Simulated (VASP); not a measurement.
# Re: single point with PBE

Re:

```
CELL_PARAMETERS angstrom
1.37463 0.79365 6.65365
-1.37463 0.79365 6.65365
0.00000 -1.58729 6.65365
ATOMIC_POSITIONS crystal
Re 0.00000 0.00000 0.00000
Re 0.22217 0.22217 0.22217
Re 0.77783 0.77783 0.77783
```

```json
{"Program": "VASP 6.6.1", "Task": "single point", "Functional": "PBE", "Potentials or basis": "VASP PAW PBE potentials, release 64 (Re)", "Cutoff": "520 eV", "k mesh": "15 × 15 × 15", "Occupations": "fermi-dirac, width 0.05 eV", "Spin": "no spin polarisation"}
```

| Item | Value |
| --- | --- |
| Pressure | 11.3 GPa |
| Largest force | 0.033 eV/Å |
| Band gap on the k mesh | zero (an odd number of electrons rules out a gap without spin polarisation) |

Forces in eV/Å, atoms in the order of the input:
```
Re   0.000  0.000  0.000
Re   0.000  0.000 -0.033
Re   0.000  0.000  0.033
```

Stress tensor (GPa, compression positive):
```
11.55  0.00  0.00
 0.00 11.55  0.00
 0.00  0.00 10.69
```

Levels at points of the mesh, in eV from the Fermi level:
| k point | band 6 | band 7 | band 8 | band 9 | band 10 | band 11 | band 12 | band 13 | band 14 | band 15 |
| --- | --- | --- | --- | --- | --- | --- | --- | --- | --- | --- |
| (0.00, 0.00, 0.00) | -1.84 | -1.79 | -1.66 | -1.59 | -1.59 | -1.19 | -1.19 | 0.56 | 0.56 | 2.65 |

Wall time 14 min on 1 thread of AMD EPYC 9R45 96-Core Processor (Zen 5), on a shared host, peak memory 0.51 GiB.

Caveat: the cell stands under pressure; spin-orbit coupling is left out, which moves the levels of the heavy elements.
